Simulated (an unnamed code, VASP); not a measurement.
**Two plane-wave programs on AlAs**

File INCAR:

```
SYSTEM = AlAs
  ALGO = Normal
  EDIFF = 1E-7
  EDIFFG = -0.002
  ENCUT = 500
  GGA_COMPAT = .FALSE.
  IBRION = 2
  ISIF = 3
  ISMEAR = 0
  LASPH = .TRUE.
  LCHARG = .FALSE.
  LREAL = .FALSE.
  LWAVE = .FALSE.
  NELM = 120
  NELMIN = 4
  NSW = 100
  PREC = Accurate
  SIGMA = 0.02
```

The input KPOINTS:

```
k-points
0
G
  8 8 8
  0 0 0
```

POSCAR

```
AlAs
1.0
    0.0000000000      2.8400000000      2.8400000000
    2.8400000000      0.0000000000      2.8400000000
    2.8400000000      2.8400000000      0.0000000000
Al As
1 1
Direct
    0.0000000000      0.0000000000      0.0000000000
    0.2500000000      0.2500000000      0.2500000000
```

Input for the unnamed code:

```yaml
crystal:
  lattice:
    - [0.0, 2.84, 2.84]
    - [2.84, 0.0, 2.84]
    - [2.84, 2.84, 0.0]
  atoms:
    - { symbol: Al, position: [0.0, 0.0, 0.0] }
    - { symbol: As, position: [0.25, 0.25, 0.25] }
basis:
  ecutwfc: 420
kpoints:
  mp_grid: { grid: [8, 8, 8] }
hamiltonian:
  xc: lda
  pseudopotentials: { kind: paw, paw: { folder: soft_1 } }
scf:
  occupations: { method: gaussian, width: 0.02 }
output:
  forces: true
  stress: true
  eigenvalues: true
relax:
  adjacent_minimum: "off"
  f_tol: 0.002
  max_steps: 80
  cell: { stress_tol: 0.02 }
```

Alike in both runs: task relaxation of cell and atoms; functional LDA; k mesh 8 × 8 × 8; occupations gaussian, width 0.02 eV; no spin polarisation.

```csv
,VASP,unnamed code
version,VASP 6.6.1,unnamed code
potentials or method,"VASP PAW LDA potentials, release 64 (Al, As), cutoff 500 eV","scalar-relativistic, plane waves, PAW"
valence electrons in the cell,8,18
```

The unnamed code gave:

| Property | Result |
| --- | --- |
| gap on the k mesh at the Fermi level, each at its own relaxed structure (eV) | 1.32 |
| relaxed volume (Å³/atom) | 22.29 |
| relaxed cell length with the largest relative difference (Å) | 3.980 |

**Question.** Estimate VASP's values.

**Answer.** gap on the k mesh at the Fermi level, each at its own relaxed structure (eV): 1.32; relaxed volume (Å³/atom): 22.40; relaxed cell length with the largest relative difference (Å): 3.986.

LDA's correlation is that of Perdew and Zunger in VASP and of Perdew and Wang (1992) in the unnamed code. VASP's potentials hold 8 valence electrons a cell and the unnamed code's 18, so a difference there can come from the potentials and not from the codes.

How long it took:

- unnamed code: 2.3 s of wall time on 4 threads of an Intel Xeon Platinum 8488C (Sapphire Rapids), started by `dft run input.yaml --threads 4 --pin off --max-ram 11264MiB --backend cpu --events-out ev --progress --plain --runs-dir out`.

Each run was timed once on a shared host, so it is rough. The unnamed code's time covers its whole relaxation, of 4 steps. The unnamed code was a development build. These times show the scale of the cost.
